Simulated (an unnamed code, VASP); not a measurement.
**Two plane-wave programs on Al3GaN4**

```
Al Ga N
1.0
     4.78618    0.00000    0.00006
     0.00000    2.96870    0.00000
    -0.00313    0.00000    5.13987
Al Ga N
3 1 4
Cartesian
  2.3936 1.4844 0.8597
  0.0006 1.4844 4.2913
  0.0038 0.0000 1.7046
  2.3886 0.0000 3.4242
  0.5278 0.0000 3.4248
  0.5866 1.4844 0.8590
  2.9907 1.4844 4.3210
  2.9828 0.0000 1.6749
```

Change from the starting cell: strain -0.050 along x and y, -0.050 along z, atoms carried along.

Alike in both runs: task single point; functional r2SCAN; k mesh 6 × 8 × 4; occupations gaussian, width 0.05 eV; no spin polarisation.

|  | VASP | unnamed code |
| --- | --- | --- |
| version | VASP 6.6.1 | unnamed code |
| potentials or method | VASP PAW PBE potentials, release 64 (Al, Ga_d, N) | scalar-relativistic, plane waves, PAW |
| plane-wave cutoff (eV) | 520 | 500 |
| valence electrons in the cell | 42 | 42 |

```csv
,VASP,unnamed code,unnamed code less VASP
gap on the k mesh at the Fermi level (eV),5.47,5.45,-0.015
least direct gap on the mesh (eV),5.47,5.45,-0.015
pressure (GPa),43.7,43.2,-0.45
"traceless stress, the component that is largest in VASP (GPa)",-1.33,-1.31,+0.012
rms of the force components (eV/Å),0.078,0.058,-0.0202
```

VASP's potentials were made for PBE, not for r2SCAN. Atom by atom the forces differ by 0.031 eV/Å (rms over components). Both programs put the cell under a high pressure, so it lies far from rest at this level.

Time and hardware:

|  | VASP | unnamed code |
| --- | --- | --- |
| wall time | not given | 17 s |
| run on | 1 core | 2 threads |
| processor | Intel Xeon 6975P-C (Granite Rapids) | Arm Neoverse V2 |
| launch command | `mpirun -np 1 vasp_std > vasp.out` | `dft run input.yaml --threads 2 --pin off --max-ram 5120MiB --backend cpu --events-out ev --progress --plain --runs-dir out` |

Each run was timed once on a shared host, so it is rough. A run may also have computed things that aren't shown. The unnamed code was a development build. These times show the scale of the cost.
